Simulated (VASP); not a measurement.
# YBe (Pm-3m) in VASP: a series of runs

The runs below take YBe through relaxation of cell and atoms, with PBE.

Everything below comes from runs of VASP 6.6.1. Logs are shortened: lines on timing, memory, paths and dates and some standing lists are left out, and cuts for length are marked.

## (1) The cell of the first run

Symmetry: Pm-3m, No. 221, cubic system. Conventional cell: a = 3.422 Å, b = 3.422 Å, c = 3.422 Å, α = 90.00°, β = 90.00°, γ = 90.00°. Y (site symmetry m-3m) has 8 Be at 2.96 Å and 6 Y at 3.42 Å within 3.9 Å. Be (site symmetry m-3m) has 8 Y at 2.96 Å and 6 Be at 3.42 Å within 3.9 Å.

## (2) Relaxation of cell and atoms, PBE

Input file INCAR:

```
SYSTEM = YBe
PREC     = Accurate       ! precision mode
ENCUT    = 600            ! plane-wave cutoff, eV
EDIFF    = 1E-6           ! SCF threshold, eV
ISMEAR   = 0              ! smearing method
SIGMA    = 0.1            ! smearing width, eV
LREAL    = .False.        ! projectors in reciprocal space
LASPH    = .True.         ! aspherical terms in the spheres
NELM     = 80             ! most SCF steps
ALGO     = Fast           ! electronic algorithm
ISIF     = 3              ! what is computed and relaxed
LWAVE    = .False.        ! write WAVECAR
LCHARG   = .False.        ! write CHGCAR
GGA      = PE             ! functional
IBRION   = 2              ! ionic algorithm
NSW      = 100            ! ionic steps
EDIFFG   = -0.01          ! ionic threshold
```

Input file KPOINTS:

```
regular mesh
0
Gamma
  16 16 16
  0 0 0
```

Input file POSCAR:

```
YBe
1.0
    3.4219607525      0.0000000000      0.0000000000
    0.0000000000      3.4219607525      0.0000000000
    0.0000000000      0.0000000000      3.4219607525
Y Be
1 1
Direct
    0.5000000000      0.5000000000      0.5000000000
    0.0000000000      0.0000000000      0.0000000000
```

Potentials or basis: VASP PAW PBE potentials, release 64 (Y_sv, Be).

Launch:

```
$ cat potpaw_PBE.64/Y_sv/POTCAR potpaw_PBE.64/Be/POTCAR > POTCAR
$ mpirun -np 1 vasp_std > vasp.out
```

OUTCAR:

```text
SYSTEM = YBe
   PREC = Accurate
   ENCUT = 600
   EDIFF = 1E-6
   ISMEAR = 0
   LREAL = .False.
   LASPH = .True.
   NELM = 80
   ISIF = 3
   GGA = PE
   IBRION = 2
   NSW = 100
   EDIFFG = -0.01

 ion  position               nearest neighbor table
   1  0.500  0.500  0.500-   2 2.96   2 2.96   2 2.96   2 2.96   2 2.96   2 2.96   2 2.96   2 2.96

   2  0.000  0.000  0.000-   1 2.96   1 2.96   1 2.96   1 2.96   1 2.96   1 2.96   1 2.96   1 2.96

  LATTYP: Found a simple cubic cell.
 ALAT       =     3.4219607525

  Lattice vectors:

 A1 = (   3.4219607525,   0.0000000000,   0.0000000000)
 A2 = (   0.0000000000,   3.4219607525,   0.0000000000)
 A3 = (   0.0000000000,   0.0000000000,   3.4219607525)

Analysis of symmetry for initial positions (statically):
=====================================================================
 Subroutine PRICEL returns:
 Original cell was already a primitive cell.

 Routine SETGRP: Setting up the symmetry group for a
 simple cubic supercell.

 Subroutine GETGRP returns: Found 48 space group operations
 (whereof 48 operations were pure point group operations)
 out of a pool of 48 trial point group operations.

The static configuration has the point symmetry O_h .

Analysis of symmetry for dynamics (positions and initial velocities):
=====================================================================
 Subroutine PRICEL returns:
 Original cell was already a primitive cell.

 Routine SETGRP: Setting up the symmetry group for a
 simple cubic supercell.

 Subroutine GETGRP returns: Found 48 space group operations
 (whereof 48 operations were pure point group operations)
 out of a pool of 48 trial point group operations.

The dynamic configuration has the point symmetry O_h .

 Subroutine INISYM returns: Found 48 space group operations
 (whereof 48 operations are pure point group operations),
 and found     1 'primitive' translations

----------------------------------------------------------------------------------------

                                     Primitive cell

  volume of cell :      40.0705

  direct lattice vectors                    reciprocal lattice vectors
     3.421960752  0.000000000  0.000000000     0.292230120  0.000000000  0.000000000
     0.000000000  3.421960752  0.000000000     0.000000000  0.292230120  0.000000000
     0.000000000  0.000000000  3.421960752     0.000000000  0.000000000  0.292230120

  length of vectors
     3.421960752  3.421960752  3.421960752     0.292230120  0.292230120  0.292230120

  position of ions in fractional coordinates (direct lattice)
     0.500000000  0.500000000  0.500000000
     0.000000000  0.000000000  0.000000000

  ion indices of the primitive-cell ions
   primitive index   ion index
                 1           1
                 2           2

----------------------------------------------------------------------------------------

 KPOINTS: regular mesh

Automatic generation of k-mesh.
 Grid dimensions read from file:
 generate k-points for:   16   16   16

 Generating k-lattice:

  Cartesian coordinates                     Fractional coordinates (reciprocal lattice)
     0.018264382  0.000000000  0.000000000     0.062500000  0.000000000  0.000000000
     0.000000000  0.018264382  0.000000000     0.000000000  0.062500000  0.000000000
     0.000000000  0.000000000  0.018264382     0.000000000  0.000000000  0.062500000

  Length of vectors
     0.018264382  0.018264382  0.018264382

[... 58 lines left out ...]
   NFREE  =      1    steps in history (QN), initial steepest desc. (CG)
   ISIF   =      3    stress and relaxation
   ISYM   =      2    0-nonsym 1-usesym 2-fastsym
   POTIM  = 0.5000    time-step for ionic-motion
   TEBEG  =    0.0;   TEEND  =   0.0 temperature during run
   PSTRESS=    0.0 pullay stress
   NELECT =      13.0000    total number of electrons
   NUPDOWN=      -1.0000    fix difference up-down
   EMIN   =  10.00;   EMAX   =-10.00  energy-range for DOS
   EFERMI =   0.00;   METHOD = LEGACY
   ISMEAR =     0;   SIGMA  =   0.10  broadening in eV -4-tet -1-fermi 0-gaus
   EFERMI_NEDOS =   21; number of points for ismear=-14 and -15
   IALGO  =     68    algorithm
   IMIX   =      4    mixing-type and parameters
     AMIX     =   0.40;   BMIX     =  1.00
     AMIX_MAG =   1.60;   BMIX_MAG =  1.00
  volume/ion in A,a.u.               =      20.04       135.20
  Fermi-wavevector in a.u.,A,eV,Ry     =   1.124901  2.125754 17.216839  1.265402
  Thomas-Fermi vector in A             =   2.261575
   LORBIT       =      0    0 simple, 1 ext, 2 COOP (PROOUT), +10 PAW based schemes
   GGA     = PE    functional components
   LHFCALC =     F    Hartree Fock is set to
   AEXX    =    0.0000 exact exchange contribution
   IVDW    =     0    specifies the selected vdW correction
   LEPSILON=     F    determine dielectric tensor
   LRPA    =     F    only Hartree local field effects (RPA)
 conjugate gradient relaxation of ions
 non-spin polarized calculation
 RMM-DIIS sequential band-by-band and
 Gauss-broadening in eV      SIGMA  =   0.10
  energy-cutoff  :      600.00
  volume of cell :       40.07
 maximum number of plane-waves:      1357
 NGX is ok and might be reduce to    28

--------------------------------------- Ionic step        1  -------------------------------------------

 number of electron      12.9999999 magnetization

 Free energy of the ion-electron system (eV)
  ---------------------------------------------------
  ext. energy  EPLUGINS =         0.00000000
  ---------------------------------------------------
  free energy    TOTEN  =       -10.02270720 eV

  energy without entropy =      -10.00939114  energy(sigma->0) =      -10.01604917

------------------------ aborting loop because EDIFF is reached ----------------------------------------

  FORCE on cell =-STRESS in cart. coord.  units (eV):
  Direction    XX          YY          ZZ          XY          YZ          ZX
  --------------------------------------------------------------------------------------
  -------------------------------------------------------------------------------------
  Total       -0.0616707     -0.0616707     -0.0616707      0.0000000      0.0000000     -0.0000000
  in kB       -2.4658360     -2.4658360     -2.4658360      0.0000000      0.0000000     -0.0000000
  external PRESSURE =      -2.4658360 kB  Pullay stress =       0.0000000 kB

 VOLUME and BASIS-vectors are now :
 -----------------------------------------------------------------------------
  energy-cutoff  :      600.00
  volume of cell :       40.07
      direct lattice vectors                 reciprocal lattice vectors
     3.421960752  0.000000000  0.000000000     0.292230120  0.000000000  0.000000000
     0.000000000  3.421960752  0.000000000     0.000000000  0.292230120  0.000000000
     0.000000000  0.000000000  3.421960752     0.000000000  0.000000000  0.292230120

 POSITION                                       TOTAL-FORCE (eV/Angst)
 -----------------------------------------------------------------------------------
      1.71098      1.71098      1.71098         0.000000      0.000000      0.000000
      0.00000      0.00000      0.00000         0.000000      0.000000      0.000000
 -----------------------------------------------------------------------------------
    total drift:                                0.000000      0.000000      0.000000

  FREE ENERGIE OF THE ION-ELECTRON SYSTEM (eV)
  ---------------------------------------------------
  free  energy   TOTEN  =       -10.0227072002 eV

  energy  without entropy=      -10.0093911408  energy(sigma->0) =      -10.01604917

--------------------------------------- Ionic step        2  -------------------------------------------

 number of electron      12.9999999 magnetization

 Free energy of the ion-electron system (eV)
  ---------------------------------------------------
  ext. energy  EPLUGINS =         0.00000000
  ---------------------------------------------------
  free energy    TOTEN  =       -10.02285177 eV

  energy without entropy =      -10.00951946  energy(sigma->0) =      -10.01618562

 E-fermi :   3.5723     XC(G=0):  -9.8609

 val. band max:        3.5715907762   @ k =   0.1250   0.0625   0.0000
 cond. band min:       3.5725929971   @ k =   0.3750   0.1875   0.1875
 fundamental gap:      0.0010022209
 Fermi energy:         3.5723164290

 k-point     1 :       0.0000    0.0000    0.0000
  band No.  band energies     occupation
      1     -38.6926      2.00000
      2     -18.4799      2.00000
      3     -18.4799      2.00000
      4     -18.4799      2.00000
      5      -2.5878      2.00000
      6       3.4642      1.87391
      7       3.4642      1.87391
      8       7.7274      0.00000
      9       7.7274      0.00000
     10       7.7274      0.00000
[... 287 lines left out ...]
 k-point    24 :       0.5000    0.1250    0.0000
  band No.  band energies     occupation
      1     -38.6462      2.00000
      2     -18.9708      2.00000
      3     -18.5039      2.00000
      4     -18.4252      2.00000
      5       0.5994      2.00000
      6       0.6917      2.00000
      7       4.5104      0.00000
      8       4.7302      0.00000
      9       5.2441      0.00000
     10       8.4467      0.00000

 [... further k-points ...]

------------------------ aborting loop because EDIFF is reached ----------------------------------------

  FORCE on cell =-STRESS in cart. coord.  units (eV):
  Direction    XX          YY          ZZ          XY          YZ          ZX
  --------------------------------------------------------------------------------------
  -------------------------------------------------------------------------------------
  Total        0.0045999      0.0045999      0.0045999      0.0000000      0.0000000      0.0000000
  in kB        0.1847469      0.1847469      0.1847469      0.0000000      0.0000000      0.0000000
  external PRESSURE =       0.1847469 kB  Pullay stress =       0.0000000 kB

 VOLUME and BASIS-vectors are now :
 -----------------------------------------------------------------------------
  energy-cutoff  :      600.00
  volume of cell :       39.89
      direct lattice vectors                 reciprocal lattice vectors
     3.416870318  0.000000000 -0.000000000     0.292665482 -0.000000000 -0.000000000
     0.000000000  3.416870318  0.000000000    -0.000000000  0.292665482 -0.000000000
     0.000000000  0.000000000  3.416870318     0.000000000 -0.000000000  0.292665482

 POSITION                                       TOTAL-FORCE (eV/Angst)
 -----------------------------------------------------------------------------------
      1.70844      1.70844      1.70844         0.000000      0.000000      0.000000
      0.00000      0.00000      0.00000        -0.000000     -0.000000      0.000000
 -----------------------------------------------------------------------------------
    total drift:                                0.000000      0.000000      0.000000

  FREE ENERGIE OF THE ION-ELECTRON SYSTEM (eV)
  ---------------------------------------------------
  free  energy   TOTEN  =       -10.0228517721 eV

  energy  without entropy=      -10.0095194581  energy(sigma->0) =      -10.01618562

 reached required accuracy - stopping structural energy minimisation
```

Run time: 77 s. Hardware: 1 thread of AMD EPYC 9R45 (Zen 5), shared host; peak memory 0.23 GiB.

Results:

- Free energy: -10.0229 eV
- Relaxed volume: 19.95 Å³/atom
- Relaxed cell: a = 3.417 Å, b = 3.417 Å, c = 3.417 Å, α = 90.00°, β = 90.00°, γ = 90.00°
- Space group after relaxing (to 0.1 Å): Pm-3m (No. 221)
- Energy gained by relaxing: 0.1 meV/atom
- Ionic steps: 2
- Pressure after relaxing: 0.0 GPa
- Band gap on the k mesh: zero (an odd number of electrons rules out a gap without spin polarisation)

The path:
```tsv
step	energy change (eV)	largest force (eV/Å)	pressure (GPa)	volume (Å³)
1	0.0000	0.0000	-0.25	40.07
2	-0.0001	0.0000	0.02	39.89
```

Final structure:
```
CELL_PARAMETERS angstrom
3.41687 0.00000 0.00000
0.00000 3.41687 0.00000
0.00000 0.00000 3.41687
ATOMIC_POSITIONS crystal
Y 0.50000 0.50000 0.50000
Be 0.00000 0.00000 0.00000
```

Levels at points of the mesh, in eV from the Fermi level:
| k point | band 3 | band 4 | band 5 | band 6 | band 7 | band 8 | band 9 | band 10 |
| --- | --- | --- | --- | --- | --- | --- | --- | --- |
| (0.00, 0.00, 0.00) | -22.05 | -22.05 | -6.16 | -0.11 | -0.11 | 4.16 | 4.16 | 4.16 |
| (0.50, 0.00, 0.00) | -22.00 | -22.00 | -3.26 | -2.83 | 0.76 | 1.52 | 1.52 | 5.34 |
| (0.50, 0.50, 0.00) | -22.48 | -21.96 | -3.27 | -0.06 | -0.06 | 0.27 | 3.14 | 3.14 |
| (0.50, 0.50, 0.50) | -22.41 | -22.41 | -2.03 | -2.03 | -2.03 | 1.29 | 6.08 | 6.08 |

## (3) Relaxation of cell and atoms, PBE

Input file INCAR:

```
ALGO = Normal
EDIFF = 1E-6
EDIFFG = -0.01
ENCUT = 600
GGA = PE
IBRION = 2
ISIF = 3
ISMEAR = 0
LASPH = True
LCHARG = False
LREAL = False
LWAVE = False
NELM = 80
NSW = 100
PREC = Accurate
SIGMA = 0.1
```

Input file KPOINTS:

```
k-points
0
Gamma
  16 16 16
```

Input file POSCAR:

```
YBe
1.0
    3.4227086950      0.0000000000      0.0000000000
    0.0000000000      3.4227086950      0.0000000000
    0.0000000000      0.0000000000      3.4227086950
Y Be
1 1
Direct
    0.0000000000      0.0000000000      0.0000000000
    0.5000000000      0.5000000000      0.5000000000
```

Potentials or basis: VASP PAW PBE potentials, release 64 (Y_sv, Be).

Launch:

```
$ cat potpaw_PBE.64/Y_sv/POTCAR potpaw_PBE.64/Be/POTCAR > POTCAR
$ mpirun -np 1 vasp_std > vasp.out
```

Run time: 56 s. Hardware: 1 thread of AMD EPYC 9R45 (Zen 5), shared host; peak memory 0.23 GiB.

It converged, with:

| Property | Result |
| --- | --- |
| Free energy | -10.0229 eV |
| Relaxed volume | 19.94 Å³/atom |
| Relaxed cell | a = 3.416 Å, b = 3.416 Å, c = 3.416 Å, α = 90.00°, β = 90.00°, γ = 90.00° |
| Space group after relaxing (to 0.1 Å) | Pm-3m (No. 221) |
| Energy gained by relaxing | 0.1 meV/atom |
| Ionic steps | 2 |
| Pressure after relaxing | 0.0 GPa |
| Band gap on the k mesh | zero (an odd number of electrons rules out a gap without spin polarisation) |

Step by step:
```
step  energy change (eV)  largest force (eV/Å)  pressure (GPa)  volume (Å³)
   1              0.0000                0.0000           -0.31        40.10
   2             -0.0002                0.0000            0.03        39.87
```

Final structure:
```yaml
crystal:
  lattice:
    - [3.41637, 0.00000, 0.00000]
    - [0.00000, 3.41637, 0.00000]
    - [0.00000, 0.00000, 3.41637]
  atoms:
    - { symbol: Y, position: [0.00000, 0.00000, 0.00000] }
    - { symbol: Be, position: [0.50000, 0.50000, 0.50000] }
```

Levels at points of the mesh, in eV from the Fermi level:
```tsv
k point	band 5	band 6	band 7	band 8	band 9	band 10
(0.00, 0.00, 0.00)	-6.16	-0.11	-0.11	4.16	4.16	4.16
(0.50, 0.00, 0.00)	-3.26	-2.83	0.76	1.52	1.52	5.34
(0.50, 0.50, 0.00)	-3.27	-0.06	-0.06	0.27	3.14	3.14
(0.50, 0.50, 0.50)	-2.03	-2.03	-2.03	1.29	6.08	6.08
```
